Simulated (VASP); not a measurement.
Write the native input for VASP 6.6.1 that does the following.

```yaml
Task: relaxation of cell and atoms
Functional: PBEsol
Potentials_or_basis: VASP PAW PBE potentials, release 64 (Cu)
Cutoff: 600 eV
k_mesh: 13 × 12 × 13
Occupations: fermi-dirac, width 0.05 eV
Spin: no spin polarisation
Target_pressure: 10 GPa
Dipole_correction: no
Further_INCAR_settings: ALGO = Fast; EDIFF = 1e-07; IBRION = 2; EDIFFG = -0.01; NSW = 60; ISIF = 3
```

The structure of Cu lies in POSCAR:

```
Cu
1.0
   -0.0044255800      1.7884307700      1.8385346600
    1.8229069400     -0.0174867600      1.8515958300
    1.7828182100      1.7614032200      0.0226019700
Cu
1
Direct
    0.0000000000      0.0000000000      0.0000000000
```

The input as run:

INCAR

```
  ALGO = Fast
  EDIFF = 1E-7
  EDIFFG = -0.01
  ENCUT = 600
  GGA = PS
  IBRION = 2
  ISIF = 3
  ISMEAR = -1
  LASPH = T
  LCHARG = F
  LREAL = F
  LWAVE = F
  NELM = 80
  NSW = 60
  PREC = Accurate
  PSTRESS = 100.0
  SIGMA = 0.05
```

KPOINTS

```
k-points
0
Gamma
  13 12 13
```

Potentials or basis: VASP PAW PBE potentials, release 64 (Cu).

Command:

```bash
$ cat potpaw_PBE.64/Cu/POTCAR > POTCAR
$ mpirun -np 1 vasp_std > vasp.out
```

It gave:

```json
{"Relaxed volume": "10.78 Å³/atom", "Relaxed cell": "a = 2.472 Å, b = 2.488 Å, c = 2.474 Å, α = 60.04°, β = 60.02°, γ = 60.11°", "Space group after relaxing (to 0.1 Å)": "Fm-3m (No. 225)", "Energy change on relaxing (the run minimises the enthalpy)": "+5.9 meV/atom", "Ionic steps": "14", "Pressure after relaxing": "10.0 GPa", "Band gap on the k mesh": "zero (an odd number of electrons rules out a gap without spin polarisation)"}
```

Caveat: the cell is relaxed towards a set pressure, so the run minimises the enthalpy, not the energy; the PAW data sets were made with another functional, which shifts forces and pressure a little.

Wall time 8 min on 1 thread of Intel(R) Xeon(R) 6975P-C (Granite Rapids) (shared host), peak memory 0.32 GiB.
